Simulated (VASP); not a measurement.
## Ni: single point with LDA

The system is Ni.

```
Ni
1.0
     0.00000    2.40050    2.40050
     2.40050    0.00000    2.40050
     2.40050    2.40050    0.00000
Ni
2
Direct
  0.12500 0.12500 0.12500
  0.87500 0.87500 0.87500
```

This cell differs from its parent crystal: volume scaled by 0.92.

| Property | Result |
| --- | --- |
| Program | VASP 6.6.1 |
| Task | single point |
| Functional | LDA |
| Potentials or basis | VASP PAW LDA potentials, release 64 (Ni) |
| Cutoff | 520 eV |
| k mesh | 12 × 12 × 12 |
| Occupations | fermi-dirac, width 0.1 eV |
| Spin | no spin polarisation |
| Dipole correction | no |
| Further INCAR settings | ALGO = Normal; EDIFF = 1e-07; NBANDS = 17 |

```yaml
Pressure: 11.6 GPa
Band_gap_on_the_k_mesh: zero (band 10 reaches 6.24 eV, above the bottom of band 11 at 5.86 eV)
```

Levels at points of the mesh, in eV from the Fermi level:
```
           k point  band 8  band 9  band 10  band 11  band 12  band 13
(0.00, 0.00, 0.00)   -1.38   -1.38    -0.07    -0.07    13.58    13.58
(0.50, 0.00, 0.00)   -0.93   -0.93    -0.28    -0.28     1.15     9.86
(0.50, 0.50, 0.00)   -1.65   -0.11    -0.11     1.61     1.61     4.95
```

Run time: 15 s on 1 thread of Intel(R) Xeon(R) 6975P-C (Granite Rapids), with other jobs on the host, peak memory 0.15 GiB.

Caveat: the run has no spin polarisation. Spin polarisation is off, so any magnetic state and its effect on volume and gap are missing.
